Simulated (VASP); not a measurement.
The system is KCl.

```
K Cl
1.0
     5.34380    0.00000    0.00000
    -2.67190    4.62787    0.00000
     0.00000    0.00000    6.23917
K Cl
2 2
Direct
  0.33333 0.66667 0.93750
  0.66667 0.33333 0.43750
  0.33333 0.66667 0.43750
  0.66667 0.33333 0.93750
```

Base run:

```yaml
Program: VASP 6.6.1
Functional: PBE
Potentials_or_basis: VASP PAW PBE potentials, release 64 (K_sv, Cl)
Cutoff: 500 eV
k_mesh: 5 × 5 × 5
Occupations: gaussian, width 0.01 eV
Spin: no spin polarisation
```

Its results: band gap on the k mesh 4.77 eV; pressure 0.5 GPa.

Problem. The run is repeated on the same cell with these changes: functional from PBE to PBEsol; k mesh from 5 × 5 × 5 to 6 × 6 × 4. What comes out?

Solution. Band gap on the k mesh 4.76 eV; pressure -0.3 GPa.

Several settings changed at once.

Caveats: the structure was generated, so it needn't be the stable form of KCl; the PAW data sets were made with another functional, which shifts forces and pressure a little (at least some runs).

A k mesh can miss the band edges.

Wall time of the runs with 4 atoms in the input: PBE single point, 30 s; PBEsol single point, 46 s. They ran on one MPI rank of Intel Xeon Platinum 8488C (Sapphire Rapids). Launch command: `mpirun -np 1 vasp_std > vasp.out`. This isn't a like-for-like benchmark. The hosts were shared, so the times are rough.
